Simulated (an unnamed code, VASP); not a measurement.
**NaC12 in VASP and in the unnamed code**

```
Na C
1.0
     4.25401    0.00000    0.00000
    -2.12700    3.68408    0.00000
     0.00000    0.00000    7.00974
Na C
1 12
Direct
  0.00000 0.00000 0.00000
  0.33333 0.00000 0.75465
  0.00000 0.33333 0.75465
  0.66667 0.66667 0.75465
  0.66667 0.00000 0.76229
  0.33333 0.33333 0.76229
  0.00000 0.66667 0.76229
  0.66667 0.00000 0.23771
  0.33333 0.33333 0.23771
  0.00000 0.66667 0.23771
  0.33333 0.00000 0.24535
  0.00000 0.33333 0.24535
  0.66667 0.66667 0.24535
```

Alike in both runs: task single point; functional PBE; dispersion D3(BJ); k mesh 6 × 6 × 4; occupations gaussian, width 0.1 eV; collinear spin.

|  | VASP | unnamed code |
| --- | --- | --- |
| version | VASP 6.6.1 | unnamed code |
| potentials or method | VASP PAW PBE potentials, release 64 (Na_pv, C) | scalar-relativistic, plane waves, PAW |
| plane-wave cutoff (eV) | 520 | 420 |
| valence electrons in the cell | 55 | 57 |

```csv
,VASP,unnamed code,unnamed code less VASP
gap on the k mesh at the Fermi level (eV),none,none,-
pressure (GPa),17.2,16.6,-0.67
"traceless stress, the component that is largest in VASP (GPa)",5.14,5.46,+0.325
rms of the force components (eV/Å),0.729,0.720,-0.0091
net moment per atom (μB),0.00,0.00,0.000
```

Atom by atom the forces differ by 0.013 eV/Å (rms over components). A gap of «none» marks a metal or a gap that the smearing closes. VASP's potentials hold 55 valence electrons a cell and the unnamed code's 57, so a difference there can come from the potentials and not from the codes. The unnamed code's warnings: seeded moment not kept.

Cost of the runs:

|  | VASP | unnamed code |
| --- | --- | --- |
| wall time | not given | 72 s |
| run on | 1 core | 1 thread |
| processor | Intel Xeon 6975P-C (Granite Rapids) | Arm Neoverse N1 |
| launch command | `mpirun -np 1 vasp_std > vasp.out` | `dft run input.yaml --threads 1 --pin off --max-ram 2560MiB --backend cpu --events-out ev --progress --plain --runs-dir out` |

Each run was timed once on a host shared with other jobs, which can slow it. A run may also have computed things that aren't shown. The unnamed code was a development build.
